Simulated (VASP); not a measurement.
Write the native input for VASP 6.6.1 that does the following.

```yaml
Task: single point
Functional: PBE
Potentials_or_basis: VASP PAW PBE potentials, release 64 (Nb_sv, Te)
Cutoff: 520 eV
k_mesh: 6 × 6 × 5
Occupations: fermi-dirac, width 0.05 eV
Spin: no spin polarisation
Dipole_correction: no
Further_INCAR_settings: ALGO = Normal; EDIFF = 1e-06; NBANDS = 16
```

The structure of NbTe lies in POSCAR:

```
NbTe
1.0
    3.6967880686      0.0000000000      0.0000000000
   -1.8483990260      3.2015162839      0.0000000000
    0.0000000000      0.0000000000      3.6880426930
Nb Te
1 1
Direct
    0.0207000000      0.0233400000      0.5054400000
    0.7004400000      0.3317300000      0.9915500000
```

One way to write it, as run:

INCAR

```
SYSTEM = NbTe
PREC = Accurate ; ENCUT = 520
EDIFF = 1E-6 ; ISMEAR = -1
SIGMA = 0.05 ; LREAL = .FALSE.
LASPH = .TRUE. ; NELM = 100
ALGO = Normal ; ISIF = 2
LWAVE = .FALSE. ; LCHARG = .FALSE.
GGA = PE ; NBANDS = 16
```

KPOINTS

```
Automatic mesh
0
G
  6 6 5
  0 0 0
```

Potentials or basis: VASP PAW PBE potentials, release 64 (Nb_sv, Te).

Run with:

```console
$ cat potpaw_PBE.64/Nb_sv/POTCAR potpaw_PBE.64/Te/POTCAR > POTCAR
$ mpirun -np 1 vasp_std > vasp.out
```

It gave:

| Quantity | Value |
| --- | --- |
| Pressure | 0.8 GPa |
| Largest force | 1.387 eV/Å |

Caveat: forces of over 1 eV/Å act on the atoms, so gaps and moduli don't describe the material at rest.

Wall time 110 s on 1 thread of AMD EPYC 7R13 (shared host), peak memory 0.18 GiB.
